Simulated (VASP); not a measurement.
# TaIr2PtAu3 (P-3m1) in VASP: single point with PBE

Aim: the single point of TaIr2PtAu3 with PBE.

All numbers are computed with VASP 6.6.1; they aren't measurements. Logs are shortened: lines on timing, memory, paths and dates and some standing lists are left out, and cuts for length are marked.

## Step 1: The cell of the first run

The structure is trigonal, space group P-3m1 (No. 164). The conventional cell has a = 5.335 Å, b = 5.335 Å, c = 5.086 Å, α = 90.00°, β = 90.00°, γ = 120.00°. Within 3.4 Å of Ta (site symmetry -3m) lie 2 Pt at 2.54 Å and 6 Ir at 3.08 Å. Within 4.1 Å of Ir (site symmetry 3m) lie 6 Au at 2.85 to 3.10 Å and 3 Ta at 3.08 Å and 3 Ir at 3.09 Å and 6 Pt at 3.90 to 4.09 Å. Within 3.4 Å of Pt (site symmetry -3m) lie 2 Ta at 2.54 Å and 6 Au at 2.67 Å. Within 3.5 Å of Au (site symmetry 2/m) lie 2 Pt at 2.67 Å and 4 Au at 2.67 Å and 4 Ir at 2.85 to 3.10 Å.

The cell was generated, and may not be a known phase.

## Step 2: Single point, PBE

INCAR

```
PREC = Accurate
ENCUT = 500
EDIFF = 1E-6
ISMEAR = 0
SIGMA = 0.2
LREAL = False
LASPH = True
NELM = 120
ALGO = Normal
ISIF = 2
LWAVE = False
LCHARG = False
GGA = PE
NBANDS = 45
GGA_COMPAT = False
```

KPOINTS

```
regular mesh
0
Gamma
  4 4 2
```

POSCAR

```
TaIr2PtAu3
1.0
    5.3352860725      0.0000000000      0.0000000000
   -2.6676430363      4.6204932753      0.0000000000
    0.0000000000      0.0000000000      5.0863939598
Ta Ir Pt Au
1 2 1 3
Direct
    0.0000000000      0.0000000000      0.0000000000
    0.3333333333      0.6666666667      0.0291082568
    0.6666666667      0.3333333333      0.9708917432
    0.0000000000      0.0000000000      0.5000000000
    0.5000000000      0.0000000000      0.5000000000
    0.0000000000      0.5000000000      0.5000000000
    0.5000000000      0.5000000000      0.5000000000
```

Potentials or basis: VASP PAW PBE potentials, release 64 (Ta_pv, Ir, Pt, Au).

The run is started by

```sh
$ cat potpaw_PBE.64/Ta_pv/POTCAR potpaw_PBE.64/Ir/POTCAR potpaw_PBE.64/Pt/POTCAR potpaw_PBE.64/Au/POTCAR > POTCAR
$ mpirun -np 1 vasp_std > vasp.out
```

OUTCAR:

```text
PREC = Accurate
   ENCUT = 500
   EDIFF = 1E-6
   ISMEAR = 0
   LREAL = False
   LASPH = True
   NELM = 120
   ISIF = 2
   GGA = PE

 ion  position               nearest neighbor table
   1  0.000  0.000  0.000-   4 2.54   4 2.54   2 3.08   3 3.08   3 3.08   2 3.08   3 3.08   2 3.08

   2  0.333  0.667  0.029-   6 2.85   5 2.85   7 2.85   1 3.08   1 3.08   1 3.08   3 3.09   3 3.09
                             3 3.09   6 3.10   5 3.10   7 3.10
   3  0.667  0.333  0.971-   6 2.85   5 2.85   7 2.85   1 3.08   1 3.08   1 3.08   2 3.09   2 3.09
                             2 3.09   6 3.10   5 3.10   7 3.10
   4  0.000  0.000  0.500-   1 2.54   1 2.54   5 2.67   5 2.67   7 2.67   7 2.67   6 2.67   6 2.67

   5  0.500  0.000  0.500-   4 2.67   4 2.67   6 2.67   6 2.67   7 2.67   7 2.67   2 2.85   3 2.85
                             3 3.10   2 3.10
   6  0.000  0.500  0.500-   7 2.67   7 2.67   5 2.67   5 2.67   4 2.67   4 2.67   2 2.85   3 2.85
                             3 3.10   2 3.10
   7  0.500  0.500  0.500-   6 2.67   6 2.67   4 2.67   4 2.67   5 2.67   5 2.67   2 2.85   3 2.85
                             3 3.10   2 3.10

  LATTYP: Found a hexagonal cell.
 ALAT       =     5.3352860725
 C/A-ratio  =     0.9533498093

  Lattice vectors:

 A1 = (   5.3352860725,   0.0000000000,   0.0000000000)
 A2 = (  -2.6676430363,   4.6204932753,   0.0000000000)
 A3 = (   0.0000000000,   0.0000000000,   5.0863939598)

Analysis of symmetry for initial positions (statically):
=====================================================================
 Subroutine PRICEL returns:
 Original cell was already a primitive cell.

 Routine SETGRP: Setting up the symmetry group for a
 hexagonal supercell.

 Subroutine GETGRP returns: Found 12 space group operations
 (whereof 12 operations were pure point group operations)
 out of a pool of 24 trial point group operations.

The static configuration has the point symmetry D_3d.

Analysis of symmetry for dynamics (positions and initial velocities):
=====================================================================
 Subroutine PRICEL returns:
 Original cell was already a primitive cell.

 Routine SETGRP: Setting up the symmetry group for a
 hexagonal supercell.

 Subroutine GETGRP returns: Found 12 space group operations
 (whereof 12 operations were pure point group operations)
 out of a pool of 24 trial point group operations.

The dynamic configuration has the point symmetry D_3d.

 Subroutine INISYM returns: Found 12 space group operations
 (whereof 12 operations are pure point group operations),
 and found     1 'primitive' translations

----------------------------------------------------------------------------------------

                                     Primitive cell

  volume of cell :     125.3880

  direct lattice vectors                    reciprocal lattice vectors
     5.335286072  0.000000000  0.000000000     0.187431374  0.108213554  0.000000000
    -2.667643036  4.620493275  0.000000000     0.000000000  0.216427109  0.000000000
     0.000000000  0.000000000  5.086393960     0.000000000  0.000000000  0.196602939

  length of vectors
     5.335286072  5.335286073  5.086393960     0.216427109  0.216427109  0.196602939

  position of ions in fractional coordinates (direct lattice)
     0.000000000  0.000000000  0.000000000
     0.333333333  0.666666667  0.029108257
     0.666666667  0.333333333  0.970891743
     0.000000000  0.000000000  0.500000000
     0.500000000  0.000000000  0.500000000
     0.000000000  0.500000000  0.500000000
     0.500000000  0.500000000  0.500000000

  ion indices of the primitive-cell ions
   primitive index   ion index
                 1           1
                 2           2
                 3           3
                 4           4
                 5           5
                 6           6
                 7           7

----------------------------------------------------------------------------------------

 KPOINTS: regular mesh

Automatic generation of k-mesh.
 Grid dimensions read from file:
 generate k-points for:    4    4    2

 Generating k-lattice:

  Cartesian coordinates                     Fractional coordinates (reciprocal lattice)
     0.046857844  0.027053389  0.000000000     0.250000000  0.000000000  0.000000000
     0.000000000  0.054106777  0.000000000     0.000000000  0.250000000  0.000000000
     0.000000000  0.000000000  0.098301469     0.000000000  0.000000000  0.500000000

  Length of vectors
     0.054106777  0.054106777  0.098301469

  Shift w.r.t. Gamma in fractional coordinates (k-lattice)
     0.000000000  0.000000000  0.000000000

 Subroutine IBZKPT returns following result:
 ===========================================

 Found      8 irreducible k-points:

 Following reciprocal coordinates:
            Coordinates               Weight
  0.000000  0.000000  0.000000      1.000000
  0.250000  0.000000  0.000000      6.000000
  0.500000  0.000000  0.000000      3.000000
  0.250000  0.250000  0.000000      6.000000
  0.000000  0.000000  0.500000      1.000000
  0.250000  0.000000  0.500000      6.000000
  0.500000  0.000000  0.500000      3.000000
  0.250000  0.250000  0.500000      6.000000
   k-points           NKPTS =      8   k-points in BZ     NKDIM =      8   number of bands    NBANDS=     45
   number of dos      NEDOS =    301   number of ions     NIONS =      7
   total plane-waves  NPLWV =  64000
   dimension x,y,z NGX =    40 NGY =   40 NGZ =   40
   dimension x,y,z NGXF=    80 NGYF=   80 NGZF=   80
   ions per type =               1   2   1   3
   NGX,Y,Z   is equivalent  to a cutoff of  12.46, 12.46, 13.07 a.u.
   NGXF,Y,Z  is equivalent  to a cutoff of  24.93, 24.93, 26.15 a.u.
 SYSTEM =  unknown system
   PREC   = accura    normal or accurate (medium, high low for compatibility)
   ISTART =      0    job   : 0-new  1-cont  2-samecut
   ICHARG =      2    charge: 1-file 2-atom 10-const
   ISPIN  =      1    spin polarized calculation?
   LNONCOLLINEAR =      F non collinear calculations
   LSORBIT =      F    spin-orbit coupling
   LASPH  =      T    aspherical Exc in radial PAW
   ENCUT  =  500.0 eV  36.75 Ry    6.06 a.u.   9.73  9.73  9.27*2*pi/ulx,y,z
   NELM   =    120;   NELMIN=  2; NELMDL= -5     # of ELM steps
   EDIFF  = 0.1E-05   stopping-criterion for ELM
   LREAL  =      F    real-space projection
   EDIFFG = 0.1E-04   stopping-criterion for IOM
   NSW    =      0    number of steps for IOM
   IBRION =     -1    ionic relax: 0-MD 1-quasi-New 2-CG
   NFREE  =      0    steps in history (QN), initial steepest desc. (CG)
   ISIF   =      2    stress and relaxation
   ISYM   =      2    0-nonsym 1-usesym 2-fastsym
   POTIM  = 0.5000    time-step for ionic-motion
   TEBEG  =    0.0;   TEEND  =   0.0 temperature during run
   PSTRESS=    0.0 pullay stress
   NELECT =      72.0000    total number of electrons
   NUPDOWN=      -1.0000    fix difference up-down
   EMIN   =  10.00;   EMAX   =-10.00  energy-range for DOS
   EFERMI =   0.00;   METHOD = LEGACY
   ISMEAR =     0;   SIGMA  =   0.20  broadening in eV -4-tet -1-fermi 0-gaus
   EFERMI_NEDOS =   21; number of points for ismear=-14 and -15
   IALGO  =     38    algorithm
   IMIX   =      4    mixing-type and parameters
     AMIX     =   0.40;   BMIX     =  1.00
     AMIX_MAG =   1.60;   BMIX_MAG =  1.00
  volume/ion in A,a.u.               =      17.91       120.88
  Fermi-wavevector in a.u.,A,eV,Ry     =   1.360714  2.571377 25.191781  1.851544
  Thomas-Fermi vector in A             =   2.487353
   LORBIT       =      0    0 simple, 1 ext, 2 COOP (PROOUT), +10 PAW based schemes
   GGA     = PE    functional components
   LHFCALC =     F    Hartree Fock is set to
   AEXX    =    0.0000 exact exchange contribution
   IVDW    =     0    specifies the selected vdW correction
   LEPSILON=     F    determine dielectric tensor
   LRPA    =     F    only Hartree local field effects (RPA)
 non-spin polarized calculation
 Gauss-broadening in eV      SIGMA  =   0.20
  energy-cutoff  :      500.00
  volume of cell :      125.39
 maximum number of plane-waves:      3211
 NGX is ok and might be reduce to    40

 number of electron      72.0000003 magnetization

 Free energy of the ion-electron system (eV)
  ---------------------------------------------------
  ext. energy  EPLUGINS =         0.00000000
  ---------------------------------------------------
  free energy    TOTEN  =       -41.31281088 eV

  energy without entropy =      -41.15157124  energy(sigma->0) =      -41.23219106

 E-fermi :   7.8819     XC(G=0): -12.4643

 val. band max:        7.8665758318   @ k =   0.5000   0.0000   0.5000
 cond. band min:       7.9377240013   @ k =   0.5000   0.0000   0.5000
 fundamental gap:      0.0711481695
 Fermi energy:         7.8818999796

 k-point     1 :       0.0000    0.0000    0.0000
  band No.  band energies     occupation
      1     -27.3902      2.00000
      2     -27.3816      2.00000
      3     -27.3816      2.00000
      4      -1.7692      2.00000
      5       0.0442      2.00000
      6       0.3842      2.00000
[... 37 lines left out ...]
     44      12.2586      0.00000
     45      12.9180      0.00000

 k-point     2 :       0.2500    0.0000    0.0000
  band No.  band energies     occupation
      1     -27.3902      2.00000
      2     -27.3821      2.00000
      3     -27.3814      2.00000
      4      -1.1583      2.00000
      5       0.3701      2.00000
      6       0.7561      2.00000
[... 37 lines left out ...]
     44      12.4822      0.00000
     45      12.8885      0.00000

 k-point     3 :       0.5000    0.0000    0.0000
  band No.  band energies     occupation
      1     -27.3902      2.00000
      2     -27.3826      2.00000
      3     -27.3813      2.00000
      4       0.0099      2.00000
      5       0.4173      2.00000
      6       1.7191      2.00000
[... 229 lines left out ...]
     44      10.1544      0.00000
     45      11.3872      0.00000

 k-point     8 :       0.2500    0.2500    0.5000
  band No.  band energies     occupation
      1     -27.4301      2.00000
      2     -27.3831      2.00000
      3     -27.3825      2.00000
      4       0.4463      2.00000
      5       1.2035      2.00000
      6       1.2169      2.00000
[... 37 lines left out ...]
     44      10.2467      0.00000
     45      13.3414      0.00000

------------------------ aborting loop because EDIFF is reached ----------------------------------------

  FORCE on cell =-STRESS in cart. coord.  units (eV):
  Direction    XX          YY          ZZ          XY          YZ          ZX
  --------------------------------------------------------------------------------------
  -------------------------------------------------------------------------------------
  Total       -0.1708188     -0.1708188     -0.1029825      0.0000000      0.0000000      0.0000000
  in kB       -2.1826809     -2.1826809     -1.3158846      0.0000000      0.0000000      0.0000000
  external PRESSURE =      -1.8937488 kB  Pullay stress =       0.0000000 kB

 VOLUME and BASIS-vectors are now :
 -----------------------------------------------------------------------------
  energy-cutoff  :      500.00
  volume of cell :      125.39
      direct lattice vectors                 reciprocal lattice vectors
     5.335286072  0.000000000  0.000000000     0.187431374  0.108213554  0.000000000
    -2.667643036  4.620493275  0.000000000     0.000000000  0.216427109  0.000000000
     0.000000000  0.000000000  5.086393960     0.000000000  0.000000000  0.196602939

 POSITION                                       TOTAL-FORCE (eV/Angst)
 -----------------------------------------------------------------------------------
      0.00000      0.00000      0.00000        -0.000000      0.000000      0.000000
     -0.00000      3.08033      0.14806         0.000000      0.000000      0.005077
      2.66764      1.54016      4.93834        -0.000000      0.000000     -0.005077
      0.00000      0.00000      2.54320        -0.000000      0.000000      0.000000
      2.66764      0.00000      2.54320        -0.000000      0.000000      0.000000
     -1.33382      2.31025      2.54320        -0.000000      0.000000      0.000000
      1.33382      2.31025      2.54320        -0.000000      0.000000      0.000000
 -----------------------------------------------------------------------------------
    total drift:                               -0.000000     -0.000000     -0.000000

  FREE ENERGIE OF THE ION-ELECTRON SYSTEM (eV)
  ---------------------------------------------------
  free  energy   TOTEN  =       -41.3128108820 eV

  energy  without entropy=      -41.1515712440  energy(sigma->0) =      -41.23219106
```

Wall time 80 s (1 thread of Intel Xeon 8481C, shared host); peak memory 0.26 GiB.

Results:

- Free energy: -41.3128 eV
- Pressure: -0.2 GPa
- Largest force: 0.005 eV/Å
- Band gap on the k mesh: zero (bands 36 and 37 overlap by 0.58 eV)

Forces in eV/Å, atoms in the order of the input:
```
Ta   0.000  0.000  0.000
Ir   0.000  0.000  0.005
Ir   0.000  0.000 -0.005
Pt   0.000  0.000  0.000
Au   0.000  0.000  0.000
Au   0.000  0.000  0.000
Au   0.000  0.000  0.000
```

Levels at points of the mesh, in eV from the Fermi level:
```tsv
k point	band 34	band 35	band 36	band 37	band 38	band 39
(0.00, 0.00, 0.00)	-0.39	-0.39	0.41	0.41	1.37	1.37
(0.50, 0.00, 0.00)	-0.19	-0.03	0.30	0.58	1.80	2.13
(0.00, 0.00, 0.50)	-0.58	-0.45	-0.17	-0.17	0.07	0.34
(0.50, 0.00, 0.50)	-0.67	-0.29	-0.24	-0.02	0.06	0.84
```

Caveat: the k points lie up to 0.62 Å⁻¹ apart, too coarse for converged energies and pressures of a metal; spin-orbit coupling is left out, which moves the levels of the heavy elements.

The gap in the log of VASP goes by the Fermi energy; the results here count the filled bands.